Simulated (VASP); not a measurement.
Set up this calculation in VASP 6.6.1, as the native input.

```yaml
Task: single point
Functional: PBE
Potentials_or_basis: VASP PAW PBE potentials, release 64 (Br)
Cutoff: 520 eV
k_mesh: 13 × 13 × 10
Occupations: methfessel-paxton, width 0.02 eV
Spin: no spin polarisation
Dipole_correction: no
Further_INCAR_settings: ALGO = Normal; EDIFF = 1e-07; NBANDS = 14
```

The structure of Br lies in POSCAR:

```
Br
1.0
    3.9450255264      0.0000000000      0.0000000000
   -1.9725127632      3.4164923245      0.0000000000
    0.0000000000      0.0000000000      4.2747831136
Br
2
Direct
    0.3333333333      0.6666666667      0.2500000000
    0.6666666667      0.3333333333      0.7500000000
```

One way to write it, as run:

INCAR

```
ALGO     = Normal         # electronic algorithm
EDIFF    = 1E-7           # SCF threshold, eV
ENCUT    = 520            # plane-wave cutoff, eV
GGA      = PE             # functional
ISIF     = 2              # what is computed and relaxed
ISMEAR   = 1              # smearing method
LASPH    = T              # aspherical terms in the spheres
LCHARG   = T              # write CHGCAR
LELF     = T              # ELF
LREAL    = F              # projectors in reciprocal space
LVHAR    = T            
LWAVE    = F              # write WAVECAR
NBANDS   = 14             # bands
NELM     = 100            # most SCF steps
PREC     = Accurate       # precision mode
SIGMA    = 0.02           # smearing width, eV
```

KPOINTS

```
k-points
0
Gamma
  13 13 10
```

Potentials or basis: VASP PAW PBE potentials, release 64 (Br).

The run is started by

```console
$ cat potpaw_PBE.64/Br/POTCAR > POTCAR
$ mpirun -np 1 vasp_std > vasp.out
```

It gave:

```
Pressure               : 0.0 GPa
Band gap on the k mesh : zero (bands 7 and 8 overlap by 1.93 eV)
```

Run time: 28 s on 1 thread of AMD EPYC 9R45 96-Core Processor (Zen 5), with other jobs on the host, peak memory 0.19 GiB.
